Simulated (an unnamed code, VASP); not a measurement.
Two plane-wave programs on InAs3

```
CELL_PARAMETERS angstrom
0.00000 3.46643 3.46643
3.46643 0.00000 3.46643
3.46643 3.46643 0.00000
ATOMIC_POSITIONS crystal
In 0.00000 0.00000 0.00000
As 0.50000 0.50000 0.50000
As 0.25000 0.25000 0.25000
As 0.75000 0.75000 0.75000
```

Alike in both runs: functional PBE; k mesh 12 × 12 × 12; occupations gaussian, width 0.1 eV; no spin polarisation.

The unnamed code relaxed the structure, and its values are those at the end. VASP's run is a single point on that final structure, the one shown.

|  | VASP | unnamed code |
| --- | --- | --- |
| version | VASP 6.6.1 | unnamed code |
| potentials or method | VASP PAW PBE potentials, release 64 (In_d, As), cutoff 500 eV | scalar-relativistic, plane waves, PAW |
| valence electrons in the cell | 28 | 58 |

```tsv
	VASP	unnamed code	unnamed code less VASP
gap on the k mesh at the Fermi level (eV)	none	none	-
pressure (GPa)	0.0	0.0	-0.04
```

A gap of «none» marks a metal or a gap that the smearing closes. VASP's potentials hold 28 valence electrons a cell and the unnamed code's 58, so a difference there can come from the potentials and not from the codes.

Run times:

|  | unnamed code | VASP |
| --- | --- | --- |
| wall time | 53 s | not given |
| run on | 1 thread | 1 core |
| processor | Intel Xeon Platinum 8259CL (Skylake/Cascade Lake) | Intel Xeon Platinum 8259CL (Skylake/Cascade Lake) |
| launch command | `dft run input.yaml --threads 1 --pin off --max-ram 2560MiB --backend cpu --events-out ev --progress --plain --runs-dir out` | `mpirun -np 1 vasp_std > vasp.out` |

Each time is that of a single run on a host shared with other jobs, which can slow it. The unnamed code's time covers its whole relaxation, of 4 steps. The unnamed code was a development build. These times show the scale of the cost.
